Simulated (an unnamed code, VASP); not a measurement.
# Hf2Pd2Se2Br2O3: VASP beside the unnamed code

File INCAR:

```
SYSTEM = Hf2Pd2Se2Br2O3
PREC = Accurate
ENCUT = 520
EDIFF = 1E-7
ISMEAR = -1
SIGMA = 0.05
LREAL = .FALSE.
LASPH = .TRUE.
NELM = 60
ALGO = Normal
ISIF = 2
LWAVE = .FALSE.
LCHARG = .TRUE.
GGA = PE
LELF = .TRUE.
LVHAR = .TRUE.
NBANDS = 53
```

Contents of KPOINTS:

```
Automatic mesh
0
G
  6 6 6
  0 0 0
```

The input POSCAR:

```
Hf2Pd2Se2Br2O3
1.0
   -1.8922700000      2.6721200000     12.2842300000
    1.8922700000     -2.6721200000     12.2842300000
    1.8922700000      2.6721200000    -12.2842300000
Hf Pd Se Br O
2 2 2 2 3
Direct
    0.9209500000      0.9209500000      0.0000000000
    0.0790500000      0.0790500000      0.0000000000
    0.6833200000      0.6833200000      0.0000000000
    0.3166800000      0.3166800000      0.0000000000
    0.6177700000      0.1177700000      0.5000000000
    0.3822300000      0.8822300000      0.5000000000
    0.7866000000      0.7866000000      0.0000000000
    0.2134000000      0.2134000000      0.0000000000
    0.9012100000      0.4012100000      0.5000000000
    0.0987900000      0.5987900000      0.5000000000
    0.0000000000      0.0000000000      0.0000000000
```

input.yaml

```yaml
crystal:
  lattice:
    - [-1.89227, 2.67212, 12.28423]
    - [1.89227, -2.67212, 12.28423]
    - [1.89227, 2.67212, -12.28423]
  atoms:
    - { symbol: Hf, position: [0.92095, 0.92095, 0.0] }
    - { symbol: Hf, position: [0.07905, 0.07905, 0.0] }
    - { symbol: Pd, position: [0.68332, 0.68332, 0.0] }
    - { symbol: Pd, position: [0.31668, 0.31668, 0.0] }
    - { symbol: Se, position: [0.61777, 0.11777, 0.5] }
    - { symbol: Se, position: [0.38223, 0.88223, 0.5] }
    - { symbol: Br, position: [0.7866, 0.7866, 0.0] }
    - { symbol: Br, position: [0.2134, 0.2134, 0.0] }
    - { symbol: O, position: [0.90121, 0.40121, 0.5] }
    - { symbol: O, position: [0.09879, 0.59879, 0.5] }
    - { symbol: O, position: [0.0, 0.0, 0.0] }
kpoints:
  mp_grid: { grid: [6, 6, 6] }
scf:
  occupations: { method: fermi_dirac, width: 0.05 }
hamiltonian:
  xc: pbe
  pseudopotentials: { kind: all_electron, lapw: { basis_error: 0.002 } }
output:
  forces: true
  stress: true
  eigenvalues: true
```

Alike in both runs: task single point; functional PBE; k mesh 6 × 6 × 6; occupations fermi-dirac, width 0.05 eV; no spin polarisation.

|  | VASP | unnamed code |
| --- | --- | --- |
| version | VASP 6.6.1 | unnamed code |
| potentials or method | VASP PAW PBE potentials, release 64 (Hf_pv, Pd, Se, Br, O), cutoff 520 eV | all-electron LAPW, scalar-relativistic |

```csv
,VASP,unnamed code,unnamed code less VASP
gap on the k mesh at the Fermi level (eV),none,none,-
pressure (GPa),-0.5,0.0,+0.45
"traceless stress, the component that is largest in VASP (GPa)",0.23,-0.01,-0.245
rms of the force components (eV/Å),0.022,0.005,-0.0169
```

Atom by atom the forces differ by 0.023 eV/Å (rms over components). A gap of «none» marks a metal or a gap that the smearing closes. The unnamed code ran all-electron here, and VASP with PAW potentials.

Neither program's run includes spin-orbit coupling. Noted on the unnamed code's run: the k mesh is thin for a metal, which can move the energy by tens of meV per atom.

Cost of the runs:

|  | VASP | unnamed code |
| --- | --- | --- |
| wall time | not given | 204 s |
| run on | 1 core | 8 threads |
| processor | Intel Xeon Platinum 8488C (Sapphire Rapids) | AMD EPYC 7R43 (Zen 3) |
| launch command | `mpirun -np 1 vasp_std > vasp.out` | `dft run input.yaml --threads 8 --pin off --max-ram 24576MiB --backend cpu --events-out ev --progress --plain --runs-dir out` |

Each run was timed once on a shared host, so it is rough. A time includes anything else that the run computed. The unnamed code was a development build.
